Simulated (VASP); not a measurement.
# RbBr (P4/mmm) in VASP: a series of runs

The runs below take RbBr through single point, with r2SCAN.

Program: VASP 6.6.1. These are calculated values, not measurements. Logs are shortened: lines on timing, memory, paths and dates and some standing lists are left out, and cuts for length are marked.

## 1. The cell of the first run

Symmetry: P4/mmm, No. 123, tetragonal system. The conventional cell has a = 4.160 Å, b = 4.160 Å, c = 3.940 Å, α = 90.00°, β = 90.00°, γ = 90.00°. Within 4.7 Å of Rb (site symmetry 4/mmm) lie 8 Br at 3.54 Å and 6 Rb at 3.94 to 4.16 Å. Br (site symmetry 4/mmm) has 8 Rb at 3.54 Å and 6 Br at 3.94 to 4.16 Å within 4.7 Å.

## 2. Single point, r2SCAN (uniaxial strain along c: -4.5 %, then relaxed in part)

File POSCAR:

```
RbBr
1.0
    4.1596367872      0.0000000000      0.0000000000
    0.0000000000      4.1596367872      0.0000000000
    0.0000000000      0.0000000000      3.9404038215
Rb Br
1 1
Direct
    0.0000000000      0.0000000000      0.0000000000
    0.5000000000      0.5000000000      0.5000000000
```

File INCAR.step1:

```
PREC = Accurate ; ENCUT = 520
ISMEAR = 0 ; SIGMA = 0.02
LREAL = False ; LASPH = True
NELM = 80 ; NBANDS = 15
GGA = PE ; ALGO = Normal
EDIFF = 1E-4 ; LWAVE = True
LCHARG = False
```

File INCAR.step2:

```
PREC = Accurate ; ENCUT = 520
EDIFF = 1E-6 ; ISMEAR = 0
SIGMA = 0.02 ; LREAL = False
LASPH = True ; NELM = 80
ALGO = Normal ; ISIF = 2
LWAVE = False ; LCHARG = True
METAGGA = R2SCAN ; LMIXTAU = True
LELF = True ; LVHAR = True
NBANDS = 15 ; ISTART = 1
```

File KPOINTS:

```
Automatic mesh
0
Gamma
  6 6 6
```

Potentials or basis: VASP PAW PBE potentials, release 64 (Rb_sv, Br).

Started as:

```bash
> cat potpaw_PBE.64/Rb_sv/POTCAR potpaw_PBE.64/Br/POTCAR > POTCAR
> cp INCAR.step1 INCAR
> mpirun -np 1 vasp_std > vasp.out
> cp INCAR.step2 INCAR
> mpirun -np 1 vasp_std > vasp.out
```

OUTCAR:

```text
PREC = Accurate
   ENCUT = 520
   EDIFF = 1E-6
   ISMEAR = 0
   LREAL = False
   LASPH = True
   NELM = 80
   ISIF = 2
   METAGGA = R2SCAN
   ISTART = 1

 ion  position               nearest neighbor table
   1  0.000  0.000  0.000-   2 3.54   2 3.54   2 3.54   2 3.54   2 3.54   2 3.54   2 3.54   2 3.54

   2  0.500  0.500  0.500-   1 3.54   1 3.54   1 3.54   1 3.54   1 3.54   1 3.54   1 3.54   1 3.54

  LATTYP: Found a simple tetragonal cell.
 ALAT       =     4.1596367872
 C/A-ratio  =     0.9472951662

  Lattice vectors:

 A1 = (   4.1596367872,   0.0000000000,   0.0000000000)
 A2 = (   0.0000000000,   4.1596367872,   0.0000000000)
 A3 = (   0.0000000000,   0.0000000000,   3.9404038215)

Analysis of symmetry for initial positions (statically):
=====================================================================
 Subroutine PRICEL returns:
 Original cell was already a primitive cell.

 Routine SETGRP: Setting up the symmetry group for a
 simple tetragonal supercell.

 Subroutine GETGRP returns: Found 16 space group operations
 (whereof 16 operations were pure point group operations)
 out of a pool of 16 trial point group operations.

The static configuration has the point symmetry D_4h.

Analysis of symmetry for dynamics (positions and initial velocities):
=====================================================================
 Subroutine PRICEL returns:
 Original cell was already a primitive cell.

 Routine SETGRP: Setting up the symmetry group for a
 simple tetragonal supercell.

 Subroutine GETGRP returns: Found 16 space group operations
 (whereof 16 operations were pure point group operations)
 out of a pool of 16 trial point group operations.

The dynamic configuration has the point symmetry D_4h.

 Subroutine INISYM returns: Found 16 space group operations
 (whereof 16 operations are pure point group operations),
 and found     1 'primitive' translations

----------------------------------------------------------------------------------------

                                     Primitive cell

  volume of cell :      68.1791

  direct lattice vectors                    reciprocal lattice vectors
     4.159636787  0.000000000  0.000000000     0.240405605  0.000000000  0.000000000
     0.000000000  4.159636787  0.000000000     0.000000000  0.240405605  0.000000000
     0.000000000  0.000000000  3.940403821     0.000000000  0.000000000  0.253781096

  length of vectors
     4.159636787  4.159636787  3.940403821     0.240405605  0.240405605  0.253781096

  position of ions in fractional coordinates (direct lattice)
     0.000000000  0.000000000  0.000000000
     0.500000000  0.500000000  0.500000000

  ion indices of the primitive-cell ions
   primitive index   ion index
                 1           1
                 2           2

----------------------------------------------------------------------------------------

 KPOINTS: Automatic mesh

Automatic generation of k-mesh.
 Grid dimensions read from file:
 generate k-points for:    6    6    6

 Generating k-lattice:

  Cartesian coordinates                     Fractional coordinates (reciprocal lattice)
     0.040067601  0.000000000  0.000000000     0.166666667  0.000000000  0.000000000
     0.000000000  0.040067601  0.000000000     0.000000000  0.166666667  0.000000000
     0.000000000  0.000000000  0.042296849     0.000000000  0.000000000  0.166666667

  Length of vectors
     0.040067601  0.040067601  0.042296849

  Shift w.r.t. Gamma in fractional coordinates (k-lattice)
     0.000000000  0.000000000  0.000000000

 Subroutine IBZKPT returns following result:
 ===========================================

 Found     40 irreducible k-points:

 Following reciprocal coordinates:
            Coordinates               Weight
  0.000000  0.000000  0.000000      1.000000
  0.166667  0.000000  0.000000      4.000000
  0.333333  0.000000  0.000000      4.000000
  0.500000  0.000000  0.000000      2.000000
  0.166667  0.166667  0.000000      4.000000
  0.333333  0.166667  0.000000      8.000000
[... 16 lines left out ...]
  0.333333  0.000000  0.333333      8.000000
  0.500000  0.000000  0.333333      4.000000
 [... further k-points ...]
   k-points           NKPTS =     40   k-points in BZ     NKDIM =     40   number of bands    NBANDS=     15
   number of dos      NEDOS =    301   number of ions     NIONS =      2
   total plane-waves  NPLWV =  30720
   dimension x,y,z NGX =    32 NGY =   32 NGZ =   30
   dimension x,y,z NGXF=    64 NGYF=   64 NGZF=   60
   ions per type =               1   1
   NGX,Y,Z   is equivalent  to a cutoff of  12.79, 12.79, 12.66 a.u.
   NGXF,Y,Z  is equivalent  to a cutoff of  25.58, 25.58, 25.31 a.u.
 SYSTEM =  unknown system
   PREC   = accura    normal or accurate (medium, high low for compatibility)
   ISTART =      1    job   : 0-new  1-cont  2-samecut
   ICHARG =      0    charge: 1-file 2-atom 10-const
   ISPIN  =      1    spin polarized calculation?
   LNONCOLLINEAR =      F non collinear calculations
   LSORBIT =      F    spin-orbit coupling
   LASPH  =      T    aspherical Exc in radial PAW
   ENCUT  =  520.0 eV  38.22 Ry    6.18 a.u.   7.73  7.73  7.33*2*pi/ulx,y,z
   NELM   =     80;   NELMIN=  2; NELMDL=  0     # of ELM steps
   EDIFF  = 0.1E-05   stopping-criterion for ELM
   LREAL  =      F    real-space projection
   EDIFFG = 0.1E-04   stopping-criterion for IOM
   NSW    =      0    number of steps for IOM
   IBRION =     -1    ionic relax: 0-MD 1-quasi-New 2-CG
   NFREE  =      0    steps in history (QN), initial steepest desc. (CG)
   ISIF   =      2    stress and relaxation
   ISYM   =      2    0-nonsym 1-usesym 2-fastsym
   POTIM  = 0.5000    time-step for ionic-motion
   TEBEG  =    0.0;   TEEND  =   0.0 temperature during run
   PSTRESS=    0.0 pullay stress
   NELECT =      16.0000    total number of electrons
   NUPDOWN=      -1.0000    fix difference up-down
   EMIN   =  10.00;   EMAX   =-10.00  energy-range for DOS
   EFERMI =   0.00;   METHOD = LEGACY
   ISMEAR =     0;   SIGMA  =   0.02  broadening in eV -4-tet -1-fermi 0-gaus
   EFERMI_NEDOS =   21; number of points for ismear=-14 and -15
   IALGO  =     38    algorithm
   IMIX   =      4    mixing-type and parameters
     AMIX     =   0.40;   BMIX     =  1.00
     AMIX_MAG =   1.60;   BMIX_MAG =  1.00
  volume/ion in A,a.u.               =      34.09       230.05
  Fermi-wavevector in a.u.,A,eV,Ry     =   1.009790  1.908226 13.873526  1.019675
  Thomas-Fermi vector in A             =   2.142740
   LORBIT       =      0    0 simple, 1 ext, 2 COOP (PROOUT), +10 PAW based schemes
   METAGGA = R2SCAN    functional components
   LHFCALC =     F    Hartree Fock is set to
   AEXX    =    0.0000 exact exchange contribution
   IVDW    =     0    specifies the selected vdW correction
   LEPSILON=     F    determine dielectric tensor
   LRPA    =     F    only Hartree local field effects (RPA)
 non-spin polarized calculation
 Gauss-broadening in eV      SIGMA  =   0.02
  energy-cutoff  :      520.00
  volume of cell :       68.18
 maximum number of plane-waves:      1848
 NGX is ok and might be reduce to    32

 number of electron      16.0000001 magnetization

 Free energy of the ion-electron system (eV)
  ---------------------------------------------------
  ext. energy  EPLUGINS =         0.00000000
  ---------------------------------------------------
  free energy    TOTEN  =       -31.09282453 eV

  energy without entropy =      -31.09282453  energy(sigma->0) =      -31.09282453

 E-fermi :  -0.5429     XC(G=0):  -8.4629

 val. band max:       -0.7110102155   @ k =   0.5000   0.5000   0.0000
 cond. band min:       4.0167967927   @ k =   0.0000   0.0000   0.0000
 fundamental gap:      4.7278070081
 Fermi energy:        -0.5428730050

 k-point     1 :       0.0000    0.0000    0.0000
  band No.  band energies     occupation
      1     -26.7657      2.00000
      2     -14.0058      2.00000
      3     -10.2109      2.00000
      4     -10.2109      2.00000
      5     -10.1581      2.00000
      6      -1.1458      2.00000
      7      -1.1458      2.00000
      8      -0.8433      2.00000
      9       4.0168      0.00000
     10       5.0567      0.00000
     11       5.3276      0.00000
     12       9.5693      0.00000
     13      10.0767      0.00000
     14      10.0767      0.00000
     15      12.2433      0.00000

 k-point     2 :       0.1667    0.0000    0.0000
  band No.  band energies     occupation
      1     -26.7608      2.00000
      2     -14.0089      2.00000
      3     -10.2326      2.00000
      4     -10.1984      2.00000
      5     -10.1478      2.00000
      6      -1.6171      2.00000
      7      -1.1758      2.00000
      8      -0.8597      2.00000
      9       4.6655      0.00000
     10       5.4687      0.00000
     11       5.7316      0.00000
     12       9.5297      0.00000
     13       9.9730      0.00000
     14      10.2305      0.00000
     15      11.1468      0.00000

 k-point     3 :       0.3333    0.0000    0.0000
  band No.  band energies     occupation
      1     -26.7510      2.00000
      2     -14.0171      2.00000
      3     -10.2680      2.00000
      4     -10.1732      2.00000
      5     -10.1270      2.00000
      6      -2.3589      2.00000
      7      -1.2374      2.00000
      8      -0.8938      2.00000
      9       5.8536      0.00000
     10       6.2125      0.00000
     11       6.9976      0.00000
     12       9.4446      0.00000
     13       9.6489      0.00000
     14       9.9358      0.00000
     15      10.6093      0.00000
[... 343 lines left out ...]
 k-point    23 :       0.3333    0.0000    0.3333
  band No.  band energies     occupation
      1     -26.7259      2.00000
      2     -13.8691      2.00000
      3     -10.4822      2.00000
      4     -10.3406      2.00000
      5     -10.1313      2.00000
      6      -2.0668      2.00000
      7      -1.8075      2.00000
      8      -1.0837      2.00000
      9       5.7620      0.00000
     10       6.2666      0.00000
     11       7.9993      0.00000
     12       8.7033      0.00000
     13       8.7396      0.00000
     14       9.2999      0.00000
     15      11.1234      0.00000

 k-point    24 :       0.5000    0.0000    0.3333
  band No.  band energies     occupation
      1     -26.7214      2.00000
      2     -13.8345      2.00000
      3     -10.5011      2.00000
      4     -10.4220      2.00000
      5     -10.1223      2.00000
      6      -2.1249      2.00000
      7      -1.8299      2.00000
      8      -1.0499      2.00000
      9       5.5424      0.00000
     10       6.1583      0.00000
     11       7.9096      0.00000
     12       8.1413      0.00000
     13       9.1514      0.00000
     14      10.5040      0.00000
     15      11.4187      0.00000

 [... further k-points ...]

------------------------ aborting loop because EDIFF is reached ----------------------------------------

  FORCE on cell =-STRESS in cart. coord.  units (eV):
  Direction    XX          YY          ZZ          XY          YZ          ZX
  --------------------------------------------------------------------------------------
  -------------------------------------------------------------------------------------
  Total        0.0120259      0.0120259      0.7591920      0.0000000      0.0000000      0.0000000
  in kB        0.2826029      0.2826029     17.8406503      0.0000000      0.0000000      0.0000000
  external PRESSURE =       6.1352853 kB  Pullay stress =       0.0000000 kB

 VOLUME and BASIS-vectors are now :
 -----------------------------------------------------------------------------
  energy-cutoff  :      520.00
  volume of cell :       68.18
      direct lattice vectors                 reciprocal lattice vectors
     4.159636787  0.000000000  0.000000000     0.240405605  0.000000000  0.000000000
     0.000000000  4.159636787  0.000000000     0.000000000  0.240405605  0.000000000
     0.000000000  0.000000000  3.940403821     0.000000000  0.000000000  0.253781096

 POSITION                                       TOTAL-FORCE (eV/Angst)
 -----------------------------------------------------------------------------------
      0.00000      0.00000      0.00000         0.000000      0.000000      0.000000
      2.07982      2.07982      1.97020         0.000000      0.000000      0.000000
 -----------------------------------------------------------------------------------
    total drift:                                0.000000      0.000000     -0.000000

  FREE ENERGIE OF THE ION-ELECTRON SYSTEM (eV)
  ---------------------------------------------------
  free  energy   TOTEN  =       -31.0928245319 eV

  energy  without entropy=      -31.0928245319  energy(sigma->0) =      -31.09282453
```

Run time: 50 s. Hardware: 1 thread of Intel Xeon 6975P-C (Granite Rapids), shared host; peak memory 0.19 GiB.

Results:

| Property | Result |
| --- | --- |
| Free energy | -31.0928 eV |
| Pressure | 0.6 GPa |
| Band gap on the k mesh | 4.73 eV (least direct gap 4.86 eV) |

Caveat: the cell differs from its parent crystal (uniaxial strain along c: -4.5 %, then relaxed in part); the PAW data sets were made with another functional, which shifts forces and pressure a little. A k mesh can miss the band edges.

## 3. Single point, r2SCAN (uniaxial strain along c: -4.5 %)

File POSCAR:

```
RbBr
1.0
    4.1724956696      0.0000000000      0.0000000000
    0.0000000000      4.1724956696      0.0000000000
    0.0000000000      0.0000000000      3.9404038215
Rb Br
1 1
Direct
    0.0000000000      0.0000000000      0.0000000000
    0.5000000000      0.5000000000      0.5000000000
```

File INCAR.step1:

```
SYSTEM = RbBr
PREC     = Accurate       ! precision mode
ENCUT    = 520            ! plane-wave cutoff, eV
ISMEAR   = 0              ! smearing method
SIGMA    = 0.02           ! smearing width, eV
LREAL    = .False.        ! projectors in reciprocal space
LASPH    = .True.         ! aspherical terms in the spheres
NELM     = 100            ! most SCF steps
NBANDS   = 15             ! bands
GGA      = PE             ! functional
ALGO     = Normal         ! electronic algorithm
EDIFF    = 1E-4           ! SCF threshold, eV
LWAVE    = .True.         ! write WAVECAR
LCHARG   = .False.        ! write CHGCAR
```

File INCAR.step2:

```
SYSTEM = RbBr
PREC     = Accurate       ! precision mode
ENCUT    = 520            ! plane-wave cutoff, eV
EDIFF    = 1E-7           ! SCF threshold, eV
ISMEAR   = 0              ! smearing method
SIGMA    = 0.02           ! smearing width, eV
LREAL    = .False.        ! projectors in reciprocal space
LASPH    = .True.         ! aspherical terms in the spheres
NELM     = 100            ! most SCF steps
ALGO     = Normal         ! electronic algorithm
ISIF     = 2              ! what is computed and relaxed
LWAVE    = .False.        ! write WAVECAR
LCHARG   = .False.        ! write CHGCAR
METAGGA  = R2SCAN         ! meta-GGA
LMIXTAU  = .True.       
NBANDS   = 15             ! bands
ISTART   = 1
```

File KPOINTS:

```
regular mesh
0
Gamma
  6 6 6
  0 0 0
```

Potentials or basis: VASP PAW PBE potentials, release 64 (Rb_sv, Br).

Started as:

```bash
> cat potpaw_PBE.64/Rb_sv/POTCAR potpaw_PBE.64/Br/POTCAR > POTCAR
> cp INCAR.step1 INCAR
> mpirun -np 1 vasp_std > vasp.out
> cp INCAR.step2 INCAR
> mpirun -np 1 vasp_std > vasp.out
```

Wall time 54 s (1 thread of Intel Xeon 6975P-C (Granite Rapids), shared host); peak memory 0.19 GiB.

It converged, with:

- Free energy: -31.0927 eV
- Pressure: 0.5 GPa
- Band gap on the k mesh: 4.69 eV (least direct gap 4.82 eV)

Stress tensor (GPa, compression positive):
```
-0.13  0.00  0.00
 0.00 -0.13  0.00
 0.00  0.00  1.72
```

Levels at points of the mesh, in eV from the valence-band top:
| k point | band 5 | band 6 | band 7 | band 8 | band 9 | band 10 | band 11 | band 12 |
| --- | --- | --- | --- | --- | --- | --- | --- | --- |
| (0.00, 0.00, 0.00) | -9.47 | -0.45 | -0.45 | -0.13 | 4.69 | 5.76 | 6.04 | 10.24 |
| (0.50, 0.00, 0.00) | -9.43 | -1.95 | -0.57 | -0.20 | 7.17 | 7.67 | 8.21 | 9.26 |
| (0.50, 0.50, 0.00) | -9.40 | -1.28 | -1.28 | 0.00 | 5.66 | 7.05 | 8.89 | 8.89 |
| (0.00, 0.00, 0.50) | -9.45 | -1.99 | -0.49 | -0.49 | 7.35 | 7.79 | 8.51 | 9.09 |
| (0.50, 0.00, 0.50) | -9.42 | -1.37 | -1.22 | -0.27 | 5.78 | 6.57 | 8.19 | 8.40 |
| (0.50, 0.50, 0.50) | -9.70 | -1.66 | -1.56 | -1.56 | 8.66 | 8.66 | 8.98 | 9.84 |

Caveat: the cell differs from its parent crystal (uniaxial strain along c: -4.5 %); the PAW data sets were made with another functional, which shifts forces and pressure a little. A k mesh can miss the band edges.
